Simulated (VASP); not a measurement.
# BeTl2 (P6/mmm) in VASP: single point with PBE

Aim: the single point of BeTl2 with PBE.

Everything below comes from runs of VASP 6.6.1. Logs are shortened: lines on timing, memory, paths and dates and some standing lists are left out, and cuts for length are marked.

### 1 The cell of the first run

Symmetry: P6/mmm, No. 191, hexagonal system. The conventional cell has a = 5.376 Å, b = 5.376 Å, c = 3.080 Å, α = 90.00°, β = 90.00°, γ = 120.00°. Within 4.1 Å of Be (site symmetry 6/mmm) lie 2 Be at 3.08 Å and 12 Tl at 3.46 Å. Tl (site symmetry -6m2) has 5 Tl at 3.08 to 3.10 Å and 6 Be at 3.46 Å within 4.1 Å.

### 2 Single point, PBE

Contents of INCAR:

```
SYSTEM = BeTl2
PREC     = Accurate       ! precision mode
ENCUT    = 600            ! plane-wave cutoff, eV
EDIFF    = 1E-6           ! SCF threshold, eV
ISMEAR   = -1             ! smearing method
SIGMA    = 0.1            ! smearing width, eV
LREAL    = .False.        ! projectors in reciprocal space
LASPH    = .True.         ! aspherical terms in the spheres
NELM     = 120            ! most SCF steps
ALGO     = Normal         ! electronic algorithm
ISIF     = 2              ! what is computed and relaxed
LWAVE    = .False.        ! write WAVECAR
LCHARG   = .True.         ! write CHGCAR
GGA      = PE             ! functional
LELF     = .True.         ! ELF
LVHAR    = .True.       
NBANDS   = 21             ! bands
GGA_COMPAT= .False.
```

Contents of KPOINTS:

```
regular mesh
0
Gamma
  7 7 6
  0 0 0
```

Contents of POSCAR:

```
BeTl2
1.0
    5.3755042544      0.0000000000      0.0000000000
   -2.6877521272      4.6553232425      0.0000000000
    0.0000000000      0.0000000000      3.0799911712
Be Tl
1 2
Direct
    0.0000000000      0.0000000000      0.0000000000
    0.3333333333      0.6666666667      0.5000000000
    0.6666666667      0.3333333333      0.5000000000
```

Potentials or basis: VASP PAW PBE potentials, release 64 (Be, Tl_d).

Run with:

```console
$ cat potpaw_PBE.64/Be/POTCAR potpaw_PBE.64/Tl_d/POTCAR > POTCAR
$ mpirun -np 1 vasp_std > vasp.out
```

OUTCAR:

```text
SYSTEM = BeTl2
   PREC = Accurate
   ENCUT = 600
   EDIFF = 1E-6
   ISMEAR = -1
   LREAL = .False.
   LASPH = .True.
   NELM = 120
   ISIF = 2
   GGA = PE

 ion  position               nearest neighbor table
   1  0.000  0.000  0.000-
   2  0.333  0.667  0.500-   3 3.10   3 3.10   3 3.10
   3  0.667  0.333  0.500-   2 3.10   2 3.10   2 3.10

  LATTYP: Found a hexagonal cell.
 ALAT       =     5.3755042544
 C/A-ratio  =     0.5729678604

  Lattice vectors:

 A1 = (   5.3755042544,   0.0000000000,   0.0000000000)
 A2 = (  -2.6877521272,   4.6553232425,   0.0000000000)
 A3 = (   0.0000000000,   0.0000000000,   3.0799911712)

Analysis of symmetry for initial positions (statically):
=====================================================================
 Subroutine PRICEL returns:
 Original cell was already a primitive cell.

 Routine SETGRP: Setting up the symmetry group for a
 hexagonal supercell.

 Subroutine GETGRP returns: Found 24 space group operations
 (whereof 24 operations were pure point group operations)
 out of a pool of 24 trial point group operations.

The static configuration has the point symmetry D_6h.

Analysis of symmetry for dynamics (positions and initial velocities):
=====================================================================
 Subroutine PRICEL returns:
 Original cell was already a primitive cell.

 Routine SETGRP: Setting up the symmetry group for a
 hexagonal supercell.

 Subroutine GETGRP returns: Found 24 space group operations
 (whereof 24 operations were pure point group operations)
 out of a pool of 24 trial point group operations.

The dynamic configuration has the point symmetry D_6h.

 Subroutine INISYM returns: Found 24 space group operations
 (whereof 24 operations are pure point group operations),
 and found     1 'primitive' translations

----------------------------------------------------------------------------------------

                                     Primitive cell

  volume of cell :      77.0759

  direct lattice vectors                    reciprocal lattice vectors
     5.375504254  0.000000000  0.000000000     0.186029059  0.107403927  0.000000000
    -2.687752127  4.655323242  0.000000000     0.000000000  0.214807855  0.000000000
     0.000000000  0.000000000  3.079991171     0.000000000  0.000000000  0.324676255

  length of vectors
     5.375504254  5.375504254  3.079991171     0.214807855  0.214807855  0.324676255

  position of ions in fractional coordinates (direct lattice)
     0.000000000  0.000000000  0.000000000
     0.333333333  0.666666667  0.500000000
     0.666666667  0.333333333  0.500000000

  ion indices of the primitive-cell ions
   primitive index   ion index
                 1           1
                 2           2
                 3           3

----------------------------------------------------------------------------------------

 KPOINTS: regular mesh

Automatic generation of k-mesh.
 Grid dimensions read from file:
 generate k-points for:    7    7    6

 Generating k-lattice:

  Cartesian coordinates                     Fractional coordinates (reciprocal lattice)
     0.026575580  0.015343418  0.000000000     0.142857143  0.000000000  0.000000000
     0.000000000  0.030686836  0.000000000     0.000000000  0.142857143  0.000000000
     0.000000000  0.000000000  0.054112709     0.000000000  0.000000000  0.166666667

  Length of vectors
     0.030686836  0.030686836  0.054112709

  Shift w.r.t. Gamma in fractional coordinates (k-lattice)
     0.000000000  0.000000000  0.000000000

 Subroutine IBZKPT returns following result:
 ===========================================

 Found     32 irreducible k-points:

 Following reciprocal coordinates:
            Coordinates               Weight
  0.000000  0.000000  0.000000      1.000000
  0.142857  0.000000  0.000000      6.000000
  0.285714  0.000000  0.000000      6.000000
  0.428571 -0.000000  0.000000      6.000000
  0.142857  0.142857  0.000000      6.000000
  0.285714  0.142857  0.000000     12.000000
[... 16 lines left out ...]
  0.428571  0.142857  0.333333     12.000000
  0.285714  0.285714  0.333333     12.000000
 [... further k-points ...]
   k-points           NKPTS =     32   k-points in BZ     NKDIM =     32   number of bands    NBANDS=     21
   number of dos      NEDOS =    301   number of ions     NIONS =      3
   total plane-waves  NPLWV =  64512
   dimension x,y,z NGX =    48 NGY =   48 NGZ =   28
   dimension x,y,z NGXF=    96 NGYF=   96 NGZF=   56
   ions per type =               1   2
   NGX,Y,Z   is equivalent  to a cutoff of  14.84, 14.84, 15.11 a.u.
   NGXF,Y,Z  is equivalent  to a cutoff of  29.69, 29.69, 30.23 a.u.
 SYSTEM =  BeTl2
   PREC   = accura    normal or accurate (medium, high low for compatibility)
   ISTART =      0    job   : 0-new  1-cont  2-samecut
   ICHARG =      2    charge: 1-file 2-atom 10-const
   ISPIN  =      1    spin polarized calculation?
   LNONCOLLINEAR =      F non collinear calculations
   LSORBIT =      F    spin-orbit coupling
   LASPH  =      T    aspherical Exc in radial PAW
   ENCUT  =  600.0 eV  44.10 Ry    6.64 a.u.  10.74 10.74  6.15*2*pi/ulx,y,z
   NELM   =    120;   NELMIN=  2; NELMDL= -5     # of ELM steps
   EDIFF  = 0.1E-05   stopping-criterion for ELM
   LREAL  =      F    real-space projection
   EDIFFG = 0.1E-04   stopping-criterion for IOM
   NSW    =      0    number of steps for IOM
   IBRION =     -1    ionic relax: 0-MD 1-quasi-New 2-CG
   NFREE  =      0    steps in history (QN), initial steepest desc. (CG)
   ISIF   =      2    stress and relaxation
   ISYM   =      2    0-nonsym 1-usesym 2-fastsym
   POTIM  = 0.5000    time-step for ionic-motion
   TEBEG  =    0.0;   TEEND  =   0.0 temperature during run
   PSTRESS=    0.0 pullay stress
   NELECT =      28.0000    total number of electrons
   NUPDOWN=      -1.0000    fix difference up-down
   EMIN   =  10.00;   EMAX   =-10.00  energy-range for DOS
   EFERMI =   0.00;   METHOD = LEGACY
   ISMEAR =    -1;   SIGMA  =   0.10  broadening in eV -4-tet -1-fermi 0-gaus
   EFERMI_NEDOS =   21; number of points for ismear=-14 and -15
   IALGO  =     38    algorithm
   IMIX   =      4    mixing-type and parameters
     AMIX     =   0.40;   BMIX     =  1.00
     AMIX_MAG =   1.60;   BMIX_MAG =  1.00
  volume/ion in A,a.u.               =      25.69       173.38
  Fermi-wavevector in a.u.,A,eV,Ry     =   1.168121  2.207429 18.565255  1.364508
  Thomas-Fermi vector in A             =   2.304612
   LORBIT       =      0    0 simple, 1 ext, 2 COOP (PROOUT), +10 PAW based schemes
   GGA     = PE    functional components
   LHFCALC =     F    Hartree Fock is set to
   AEXX    =    0.0000 exact exchange contribution
   IVDW    =     0    specifies the selected vdW correction
   LEPSILON=     F    determine dielectric tensor
   LRPA    =     F    only Hartree local field effects (RPA)
 non-spin polarized calculation
  energy-cutoff  :      600.00
  volume of cell :       77.08
 maximum number of plane-waves:      2617
 NGX is ok and might be reduce to    48

 number of electron      27.9999995 magnetization

 Free energy of the ion-electron system (eV)
  ---------------------------------------------------
  ext. energy  EPLUGINS =         0.00000000
  ---------------------------------------------------
  free energy    TOTEN  =        -5.75724791 eV

  energy without entropy =       -5.70841990  energy(sigma->0) =       -5.73283390

 E-fermi :   5.2127     XC(G=0):  -9.5963

 val. band max:        5.1318806369   @ k =   0.0000   0.0000   0.0000
 cond. band min:       5.2175365973   @ k =   0.2857   0.1429   0.3333
 fundamental gap:      0.0856559604
 Fermi energy:         5.2126717967

 k-point     1 :       0.0000    0.0000    0.0000
  band No.  band energies     occupation
      1      -7.0329      2.00000
      2      -6.7736      2.00000
      3      -6.4245      2.00000
      4      -6.4245      2.00000
      5      -6.1866      2.00000
      6      -6.1866      2.00000
[... 13 lines left out ...]
     20      14.4410      0.00000
     21      14.9753      0.00000

 k-point     2 :       0.1429    0.0000    0.0000
  band No.  band energies     occupation
      1      -7.0237      2.00000
      2      -6.7899      2.00000
      3      -6.4853      2.00000
      4      -6.4635      2.00000
      5      -6.1546      2.00000
      6      -6.1118      2.00000
[... 13 lines left out ...]
     20      14.0319      0.00000
     21      14.8381      0.00000

 k-point     3 :       0.2857    0.0000    0.0000
  band No.  band energies     occupation
      1      -6.9984      2.00000
      2      -6.8331      2.00000
      3      -6.5699      2.00000
      4      -6.5248      2.00000
      5      -6.1205      2.00000
      6      -6.1067      2.00000
[... 13 lines left out ...]
     20      12.7644      0.00000
     21      14.5611      0.00000

 k-point     4 :       0.4286   -0.0000    0.0000
  band No.  band energies     occupation
      1      -6.9651      2.00000
      2      -6.8821      2.00000
      3      -6.6186      2.00000
      4      -6.5610      2.00000
      5      -6.1271      2.00000
      6      -6.0793      2.00000
[... 13 lines left out ...]
     20      11.9049      0.00000
     21      14.3596      0.00000

 k-point     5 :       0.1429    0.1429    0.0000
  band No.  band energies     occupation
      1      -7.0064      2.00000
      2      -6.8189      2.00000
      3      -6.5796      2.00000
      4      -6.4700      2.00000
      5      -6.1528      2.00000
      6      -6.1194      2.00000
[... 13 lines left out ...]
     20      13.5402      0.00000
     21      14.6478      0.00000
[... 382 lines left out ...]
     20       9.7379      0.00000
     21      12.1038      0.00000

 k-point    22 :       0.2857    0.1429    0.3333
  band No.  band energies     occupation
      1      -6.6082      2.00000
      2      -6.5657      2.00000
      3      -6.4902      2.00000
      4      -6.4635      2.00000
      5      -6.3801      2.00000
      6      -6.2814      2.00000
[... 13 lines left out ...]
     20      10.8968      0.00000
     21      11.9757      0.00000

 k-point    23 :       0.4286    0.1429    0.3333
  band No.  band energies     occupation
      1      -6.6352      2.00000
      2      -6.5763      2.00000
      3      -6.5027      2.00000
      4      -6.4468      2.00000
      5      -6.3750      2.00000
      6      -6.3058      2.00000
[... 13 lines left out ...]
     20      10.9317      0.00000
     21      12.3408      0.00000

 k-point    24 :       0.2857    0.2857    0.3333
  band No.  band energies     occupation
      1      -6.6587      2.00000
      2      -6.5851      2.00000
      3      -6.4560      2.00000
      4      -6.4132      2.00000
      5      -6.4079      2.00000
      6      -6.3380      2.00000
[... 13 lines left out ...]
     20      11.6109      0.00000
     21      12.0697      0.00000

 [... further k-points ...]

------------------------ aborting loop because EDIFF is reached ----------------------------------------

  FORCE on cell =-STRESS in cart. coord.  units (eV):
  Direction    XX          YY          ZZ          XY          YZ          ZX
  --------------------------------------------------------------------------------------
  -------------------------------------------------------------------------------------
  Total        0.0086619      0.0086619     -0.0175751      0.0000000      0.0000000      0.0000000
  in kB        0.1800554      0.1800554     -0.3653331      0.0000000      0.0000000      0.0000000
  external PRESSURE =      -0.0017407 kB  Pullay stress =       0.0000000 kB

 VOLUME and BASIS-vectors are now :
 -----------------------------------------------------------------------------
  energy-cutoff  :      600.00
  volume of cell :       77.08
      direct lattice vectors                 reciprocal lattice vectors
     5.375504254  0.000000000  0.000000000     0.186029059  0.107403927  0.000000000
    -2.687752127  4.655323242  0.000000000     0.000000000  0.214807855  0.000000000
     0.000000000  0.000000000  3.079991171     0.000000000  0.000000000  0.324676255

 POSITION                                       TOTAL-FORCE (eV/Angst)
 -----------------------------------------------------------------------------------
      0.00000      0.00000      0.00000         0.000000      0.000000     -0.000000
     -0.00000      3.10355      1.54000         0.000000      0.000000      0.000000
      2.68775      1.55177      1.54000        -0.000000     -0.000000     -0.000000
 -----------------------------------------------------------------------------------
    total drift:                               -0.000000      0.000000     -0.000000

  FREE ENERGIE OF THE ION-ELECTRON SYSTEM (eV)
  ---------------------------------------------------
  free  energy   TOTEN  =        -5.7572479106 eV

  energy  without entropy=       -5.7084198958  energy(sigma->0) =       -5.73283390
```

It took 83 s on 1 thread of Intel Xeon (Emerald Rapids), shared host; peak memory 0.26 GiB.

Results:

```yaml
Free_energy: -5.7572 eV
Pressure: 0.0 GPa
Band_gap_on_the_k_mesh: zero (bands 14 and 15 overlap by 2.17 eV)
```

Caveat: spin-orbit coupling is left out, which moves the levels of the heavy elements.

The gap in the log of VASP goes by the Fermi energy; the results here count the filled bands.